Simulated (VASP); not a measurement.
# ZrPd2Se5 in VASP: notebook, part 2 of 2

VASP 6.6.1. The steps go on from the part before.

**4. Single point, PBE**

This run uses another cell than the first one, of 24.07 Å³/atom.

The input, INCAR:

```
ALGO = Normal
EDIFF = 1E-7
ENCUT = 520
GGA = PE
ISIF = 2
ISMEAR = 0
LASPH = T
LCHARG = F
LREAL = F
LWAVE = F
NBANDS = 41
NELM = 100
PREC = Accurate
SIGMA = 0.2
```

The input, KPOINTS:

```
k-points
0
Gamma
  6 6 2
```

The input, POSCAR:

```
ZrPd2Se5
1.0
    3.7648470043      0.0001059141     -0.0091326577
   -1.8824210507      3.2608288323      0.0068893854
   -0.0382860708      0.0115303043     15.6882304269
Zr Pd Se
1 2 5
Direct
   -0.0064949008     -0.0027905260      0.0006826992
    0.3355449727      0.6692970131      0.3948290656
    0.6723383862      0.3342108757      0.6036259466
    0.6677517093      0.3365378630      0.3173872631
    0.3403674441      0.6668585144      0.6816186274
    1.0033546174      0.0014588308      0.5003627572
    0.3286893495      0.6631201385      0.1027136791
    0.6584484218      0.3313072905      0.8987799618
```

Potentials or basis: VASP PAW PBE potentials, release 64 (Zr_sv, Pd, Se).

The run is started by

```
$ cat potpaw_PBE.64/Zr_sv/POTCAR potpaw_PBE.64/Pd/POTCAR potpaw_PBE.64/Se/POTCAR > POTCAR
$ mpirun -np 1 vasp_std > vasp.out
```

OUTCAR:

```text
EDIFF = 1E-7
   ENCUT = 520
   GGA = PE
   ISIF = 2
   ISMEAR = 0
   LASPH = T
   LREAL = F
   NELM = 100
   PREC = Accurate

 ion  position               nearest neighbor table
   1  0.994  0.997  0.001-   8 2.70   8 2.70   8 2.70   7 2.70   7 2.70   7 2.70
   2  0.336  0.669  0.395-   4 2.49   4 2.49   4 2.49   6 2.73   6 2.73   6 2.73
   3  0.672  0.334  0.604-   5 2.49   5 2.49   5 2.50   6 2.71   6 2.71   6 2.71
   4  0.668  0.337  0.317-   2 2.49   2 2.49   2 2.49
   5  0.340  0.667  0.682-   3 2.49   3 2.49   3 2.50
   6  0.003  0.001  0.500-   3 2.71   3 2.71   3 2.71   2 2.73   2 2.73   2 2.73
   7  0.329  0.663  0.103-   1 2.70   1 2.70   1 2.70
   8  0.658  0.331  0.899-   1 2.70   1 2.70   1 2.70

  LATTYP: Found a triclinic cell.
 ALAT       =     3.7648580826
 B/A-ratio  =     1.0000848257
 C/A-ratio  =     4.1670312763
 COS(alpha) =     0.0036863756
 COS(beta)  =     0.0048661532
 COS(gamma) =     0.4999340720

  Lattice vectors:

 A1 = (   3.7648470043,   0.0001059141,  -0.0091326577)
 A2 = (   1.8824210507,  -3.2608288323,  -0.0068893854)
 A3 = (   0.0382860708,  -0.0115303043, -15.6882304269)

Analysis of symmetry for initial positions (statically):
=====================================================================
 Subroutine PRICEL returns:
 Original cell was already a primitive cell.

 Routine SETGRP: Setting up the symmetry group for a
 triclinic supercell.

 Subroutine GETGRP returns: Found  1 space group operations
 (whereof  1 operations were pure point group operations)
 out of a pool of  2 trial point group operations.

The static configuration has the point symmetry C_1 .

Analysis of symmetry for dynamics (positions and initial velocities):
=====================================================================
 Subroutine PRICEL returns:
 Original cell was already a primitive cell.

[... 135 lines left out ...]
   EFERMI_NEDOS =   21; number of points for ismear=-14 and -15
   IALGO  =     38    algorithm
   IMIX   =      4    mixing-type and parameters
     AMIX     =   0.40;   BMIX     =  1.00
     AMIX_MAG =   1.60;   BMIX_MAG =  1.00
  volume/ion in A,a.u.               =      24.07       162.47
  Fermi-wavevector in a.u.,A,eV,Ry     =   1.121986  2.120247 17.127738  1.258853
  Thomas-Fermi vector in A             =   2.258643
   LORBIT       =      0    0 simple, 1 ext, 2 COOP (PROOUT), +10 PAW based schemes
   GGA     = PE    functional components
   LHFCALC =     F    Hartree Fock is set to
   AEXX    =    0.0000 exact exchange contribution
   IVDW    =     0    specifies the selected vdW correction
   LEPSILON=     F    determine dielectric tensor
   LRPA    =     F    only Hartree local field effects (RPA)
 non-spin polarized calculation
 Gauss-broadening in eV      SIGMA  =   0.20
  energy-cutoff  :      520.00
  volume of cell :      192.60
 maximum number of plane-waves:      5212
   NGX = 13   NGY = 13   NGZ = 59

 number of electron      62.0000000 magnetization

 Free energy of the ion-electron system (eV)
  ---------------------------------------------------
  ext. energy  EPLUGINS =         0.00000000
  ---------------------------------------------------
  free energy    TOTEN  =       -41.45680603 eV

  energy without entropy =      -41.36551593  energy(sigma->0) =      -41.41116098

 E-fermi :   4.2670     XC(G=0):  -9.6601

 val. band max:        4.2431549098   @ k =   0.1667   0.5000  -0.0000
 cond. band min:       4.2735121264   @ k =   0.0000   0.0000   0.0000
 fundamental gap:      0.0303572166
 Fermi energy:         4.2669827775

 k-point     1 :       0.0000    0.0000    0.0000
  band No.  band energies     occupation
      1     -45.3454      2.00000
      2     -23.3891      2.00000
      3     -23.2757      2.00000
      4     -23.2755      2.00000
      5      -9.7102      2.00000
      6      -9.0534      2.00000
[... 1045 lines left out ...]
     40       9.2719      0.00000
     41       9.4879      0.00000

 [... further k-points ...]
[... 5 lines left out ...]
  --------------------------------------------------------------------------------------
  -------------------------------------------------------------------------------------
  Total        0.0362383      0.0206508     -0.0478149      0.0005699      0.0083972     -0.0019989
  in kB        0.3014570      0.1717887     -0.3977590      0.0047409      0.0698544     -0.0166282
  external PRESSURE =       0.0251622 kB  Pullay stress =       0.0000000 kB

 VOLUME and BASIS-vectors are now :
 -----------------------------------------------------------------------------
  energy-cutoff  :      520.00
  volume of cell :      192.60
      direct lattice vectors                 reciprocal lattice vectors
     3.764847004  0.000105914 -0.009132658     0.265612029  0.153332177  0.000535514
    -1.882421051  3.260828832  0.006889385    -0.000009174  0.306665678 -0.000225411
    -0.038286071  0.011530304 15.688230427     0.000154626 -0.000045410  0.063742463

 POSITION                                       TOTAL-FORCE (eV/Angst)
 -----------------------------------------------------------------------------------
      1.86320      3.25184      0.00851         0.001026      0.000330      0.006303
     -0.01174      2.18705      6.19572         0.002864     -0.001517      0.013357
      1.87902      1.09684      9.46599         0.000698     -0.002320     -0.013187
      1.86833      1.10112      4.97546        -0.003138     -0.001187      0.007399
      0.00003      2.18241     10.69488        -0.004134      0.003172     -0.002125
     -0.00927      0.01053      7.84979         0.002572      0.001353     -0.003086
     -0.01474      2.16354      1.61296        -0.002059      0.000645      0.010014
      1.82089      1.09077     14.09654         0.002170     -0.000476     -0.018675
 -----------------------------------------------------------------------------------
    total drift:                                0.000025      0.000175      0.000355

  FREE ENERGIE OF THE ION-ELECTRON SYSTEM (eV)
  ---------------------------------------------------
  free  energy   TOTEN  =       -41.4568060317 eV

  energy  without entropy=      -41.3655159308  energy(sigma->0) =      -41.41116098
```

stdout:

```text
POSCAR found type information on POSCAR ZrPdSe
 POSCAR found :  3 types and       8 ions
 scaLAPACK will be used
 LDA part: xc-table for (Slater+PW92), standard interpolation
 POSCAR, INCAR and KPOINTS ok, starting setup
 FFT: planning ... GRIDC
 FFT: planning ... GRID_SOFT
 FFT: planning ... GRID
 WAVECAR not read
 entering main loop
```

It took 3.8 min on 1 thread of Intel Xeon 6975P-C (Granite Rapids), shared host; peak memory 0.46 GiB.

What came out:

| Item | Value |
| --- | --- |
| Free energy | -41.4568 eV |
| Pressure | 0.0 GPa |
| Largest force | 0.019 eV/Å |
| Band gap on the k mesh | zero (bands 31 and 32 overlap by 0.99 eV) |

Forces in eV/Å, atoms in the order of the input:
```
Zr   0.001  0.000  0.006
Pd   0.003 -0.002  0.013
Pd   0.001 -0.002 -0.013
Se  -0.003 -0.001  0.007
Se  -0.004  0.003 -0.002
Se   0.003  0.001 -0.003
Se  -0.002  0.001  0.010
Se   0.002  0.000 -0.019
```

Levels at points of the mesh, in eV from the Fermi level:
```csv
k point,band 27,band 28,band 29,band 30,band 31,band 32,band 33,band 34,band 35,band 36
"(0.00, 0.00, 0.00)",-0.47,-0.18,-0.18,0.01,0.95,0.95,1.17,1.17,1.51,2.06
"(0.50, 0.00, 0.00)",-1.84,-1.76,-1.44,-1.23,-0.63,0.04,0.24,1.75,1.92,2.48
"(0.00, 0.50, 0.00)",-1.84,-1.76,-1.44,-1.23,-0.63,0.05,0.24,1.75,1.92,2.48
"(0.50, 0.50, 0.00)",-1.84,-1.75,-1.45,-1.23,-0.63,0.04,0.24,1.75,1.91,2.48
"(0.00, 0.00, 0.50)",-0.47,-0.42,-0.19,-0.18,0.95,0.95,1.18,1.18,1.56,2.06
"(0.50, 0.00, 0.50)",-1.85,-1.75,-1.50,-1.24,-0.56,0.05,0.21,1.73,1.91,2.48
"(0.00, 0.50, 0.50)",-1.85,-1.75,-1.50,-1.24,-0.57,0.05,0.21,1.73,1.91,2.48
"(0.50, 0.50, 0.50)",-1.84,-1.75,-1.49,-1.24,-0.57,0.05,0.21,1.73,1.91,2.48
```

**5. The runs side by side**

```csv
task,cell,k mesh,cutoff (eV),smearing,gap on the mesh (eV),pressure (GPa),largest force (eV/Å)
relaxation of cell and atoms,"relaxed from a = 3.750, b = 3.750, c = 14.700 Å, angles 90.0, 90.0, 120.0°, 8 atoms, atomic positions A",4 × 4 × 1,600,gaussian 0.15 eV,none,0.2,0.06
single point,"a = 3.765, b = 3.765, c = 15.749 Å, angles 90.0, 90.0, 120.0°, 8 atoms, atomic positions B",12 × 12 × 2,520,gaussian 0.1 eV,none,0.0,0.01
single point,"a = 3.765, b = 3.765, c = 15.688 Å, angles 89.8, 90.3, 120.0°, 8 atoms, atomic positions C",6 × 6 × 2,520,gaussian 0.2 eV,none,0.0,0.02
```

Alike in all rows: level PBE; potentials or basis VASP PAW PBE potentials, release 64 (Zr_sv, Pd, Se); no spin polarisation.

Caveats: some runs use coarse meshes; this functional lacks dispersion, which binds layers or chains, so the pressure and a relaxed spacing across them are unreliable (at least some runs); the relaxation stopped at a loose force limit of 0.08 eV/Å, so its end isn't a converged minimum (at least some runs).

Total energies depend on the potentials used, so only differences within one code and one set of settings carry meaning.

The gap in the log of VASP goes by the Fermi energy; the results here count the filled bands.